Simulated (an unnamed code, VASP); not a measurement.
**One calculation of KBr, two programs**

POSCAR

```
KBr
1.0
    4.4662252362      0.0000000000      0.0000000000
   -2.2331126181      3.8678645135      0.0000000000
    0.0000000000      0.0000000000      7.8563440058
K Br
2 2
Direct
    0.0000000000      0.0000000000      0.0000000000
    0.0000000000      0.0000000000      0.5000000000
    0.3333333333      0.6666666667      0.2500000000
    0.6666666667      0.3333333333      0.7500000000
```

The input INCAR.step1:

```
ALGO = Normal
EDIFF = 1E-4
ENCUT = 520
GGA = PE
ISMEAR = 0
LASPH = True
LCHARG = False
LREAL = False
LWAVE = True
NBANDS = 24
NELM = 60
PREC = Accurate
SIGMA = 0.01
```

Contents of INCAR.step2:

```
ALGO = Normal
EDIFF = 1E-6
ENCUT = 520
ISIF = 2
ISMEAR = 0
ISTART = 1
LASPH = True
LCHARG = False
LMIXTAU = True
LREAL = False
LWAVE = False
METAGGA = R2SCAN
NBANDS = 24
NELM = 60
PREC = Accurate
SIGMA = 0.01
```

The input KPOINTS:

```
k-points
0
Gamma
  6 6 4
```

Input for the unnamed code:

```yaml
crystal:
  lattice:
    - [4.4662252362, 0.0, 0.0]
    - [-2.2331126181, 3.8678645135, 0.0]
    - [0.0, 0.0, 7.8563440058]
  atoms:
    - { symbol: K, position: [0.0, 0.0, 0.0] }
    - { symbol: K, position: [0.0, 0.0, 0.5] }
    - { symbol: Br, position: [0.3333333333, 0.6666666667, 0.25] }
    - { symbol: Br, position: [0.6666666667, 0.3333333333, 0.75] }
kpoints:
  mp_grid: { grid: [6, 6, 4] }
hamiltonian:
  xc: r2scan
scf:
  occupations: { method: fixed }
  n_extra_bands: 5
output:
  forces: true
  stress: true
  eigenvalues: true
```

Alike in both runs: task single point; functional r2SCAN; k mesh 6 × 6 × 4; no spin polarisation.

|  | VASP | unnamed code |
| --- | --- | --- |
| version | VASP 6.6.1 | unnamed code |
| potentials or method | VASP PAW PBE potentials, release 64 (K_sv, Br) | plane waves, PAW |
| plane-wave cutoff (eV) | 520 | 500 |
| occupations | gaussian, width 0.01 eV | fixed |
| valence electrons in the cell | 32 | 32 |

```tsv
	VASP	unnamed code	unnamed code less VASP
gap on the k mesh at the Fermi level (eV)	5.17	5.17	-0.002
pressure (GPa)	1.2	1.2	-0.01
traceless stress, the component that is largest in VASP (GPa)	0.07	0.07	-0.004
```

VASP's potentials were made for PBE, not for r2SCAN.

How long it took:

- unnamed code: 4.4 s of wall time on 2 threads of an Arm Neoverse V1, started by `dft run input.yaml --threads 2 --pin off --max-ram 2764MiB --backend cpu --events-out ev --progress --plain --runs-dir out`.

Each time is that of a single run on a host shared with other jobs, which can slow it. A run may also have computed things that aren't shown. The unnamed code was a development build.
